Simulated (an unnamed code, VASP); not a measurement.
# One calculation of P, two programs

Contents of INCAR:

```
SYSTEM = P
ALGO = Normal
DIPOL = 0.5 0.5 0.341
EDIFF = 1E-7
ENCUT = 520
GGA = PE
IDIPOL = 3
ISIF = 2
ISMEAR = -1
LASPH = .True.
LCHARG = .True.
LDIPOL = .True.
LELF = .True.
LREAL = .False.
LVACPOTAV = .True.
LVHAR = .True.
LWAVE = .False.
NBANDS = 18
NELM = 100
PREC = Accurate
SIGMA = 0.02
```

File KPOINTS:

```
k-points
0
Gamma
  6 8 1
  0 0 0
```

File POSCAR:

```
P
1.0
    4.6275012813      0.0000000000      0.0000000000
    0.0000000000      3.2589488762      0.0000000000
    0.0000000000      0.0000000000     27.8195791164
P
4
Direct
    0.0907407614      0.0000000000      0.3789873377
    0.4092592386      0.5000000000      0.3789873377
    0.5907407614      0.5000000000      0.3039848928
    0.9092592386      0.0000000000      0.3039848928
```

Input for the unnamed code:

```yaml
crystal:
  lattice:
    - [4.6275012813, 0.0, 0.0]
    - [0.0, 3.2589488762, 0.0]
    - [0.0, 0.0, 27.8195791164]
  atoms:
    - { symbol: P, position: [0.0907407614, 0.0, 0.3789873377] }
    - { symbol: P, position: [0.4092592386, 0.5, 0.3789873377] }
    - { symbol: P, position: [0.5907407614, 0.5, 0.3039848928] }
    - { symbol: P, position: [0.9092592386, 0.0, 0.3039848928] }
  periodic: [true, true, false]
kpoints:
  mp_grid: { grid: [6, 8, 1] }
  band_path:
    path:
      - [0.0, 0.0, 0.0]
      - [0.5, 0.0, 0.0]
      - [0.5, 0.5, 0.0]
      - [0.0, 0.5, 0.0]
      - [0.0, -0.059896, 0.0]
    npoints: 1
hamiltonian:
  xc: pbe
scf:
  occupations: { method: fermi_dirac, width: 0.02 }
  n_extra_bands: 5
output:
  forces: true
  stress: true
  eigenvalues: true
```

Change from the starting cell: uniaxial_y strain -1.0%.

Alike in both runs: task single point; functional PBE; k mesh 6 × 8 × 1; occupations fermi-dirac, width 0.02 eV; no spin polarisation.

```csv
,VASP,unnamed code
version,VASP 6.6.1,unnamed code
potentials or method,"VASP PAW PBE potentials, release 64 (P)","plane waves, PAW"
plane-wave cutoff (eV),520,420
valence electrons in the cell,20,20
```

|  | VASP | unnamed code | unnamed code less VASP |
| --- | --- | --- | --- |
| gap on the k mesh at the Fermi level (eV) | 0.88 | 0.86 | -0.017 |
| rms of the force components (eV/Å) | 0.125 | 0.154 | +0.0287 |

Atom by atom the forces differ by 0.030 eV/Å (rms over components). With one functional, cell and mesh, what is left measures potentials, basis and numerics.

Run times:

- unnamed code: 4 s of wall time on 2 threads of an AMD EPYC 7R13 (Zen 3), started by `dft run input.yaml --threads 2 --pin off --max-ram 20275MiB --backend cpu --events-out ev --progress --plain --runs-dir out`.

Each run was timed once on a host shared with other jobs, which can slow it. A run may also have computed things that aren't shown. The unnamed code was a development build.
